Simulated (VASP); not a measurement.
Runs of VASP 6.6.1 on LiH. It takes space group F-43m (No. 216, cubic). Conventional cell: a = 4.290 Å, b = 4.290 Å, c = 4.290 Å, α = 90.00°, β = 90.00°, γ = 90.00°. Within 2.5 Å of Li (site symmetry -43m) lie 4 H at 1.86 Å. Within 2.5 Å of H (site symmetry -43m) lie 4 Li at 1.86 Å. 

| level | k mesh | cutoff (eV) | smearing | grid for exact exchange (PRECFOCK) | share of exact exchange | screening parameter | gap on the mesh (eV) | pressure (GPa) |
| --- | --- | --- | --- | --- | --- | --- | --- | --- |
| PBE-based screened hybrid with 15 % exact exchange | 4 × 4 × 4 | 650 | gaussian 0.01 eV | Normal | 0.15 | 0.3 1/Å | 4.69 | -0.5 |
| PBEsol | 5 × 5 × 5 | 750 | gaussian 0.01 eV | - | - | - | (a) | -0.7 |
| PBE-based screened hybrid with 30 % exact exchange | 4 × 4 × 4 | 650 | gaussian 0.01 eV | Normal | 0.3 | 0.5 1/Å | 4.80 | (b) |
| PBEsol | 8 × 8 × 8 | 750 | fermi-dirac 0.001 eV | - | - | - | 3.97 | -0.7 |
| PBEsol | 8 × 8 × 8 | 750 | gaussian 0.01 eV | - | - | - | 3.97 | -0.7 |

Alike in all rows: task single point; potentials or basis VASP PAW PBE potentials, release 64 (Li_sv, H); no spin polarisation; cell as given.

Question: Estimate the missing entries.

Answer: (a) 4.65; (b) -0.6.

Caveats: some runs use coarse meshes; the structure was generated, so it needn't be the stable form of LiH; the PAW data sets were made with another functional, which shifts forces and pressure a little; an odd mesh through Γ misses points on the zone boundary, where band edges can lie (at least some runs).

Timing: 5 timed runs behind this (inputs of 2 atoms) took 3.8 to 49 s of wall time each (median 18 s), on one MPI rank of Intel Xeon Platinum 8259CL (Skylake/Cascade Lake). Launch command: `mpirun -np 1 vasp_std > vasp.out`. The hosts were shared with other jobs, which can slow a run.
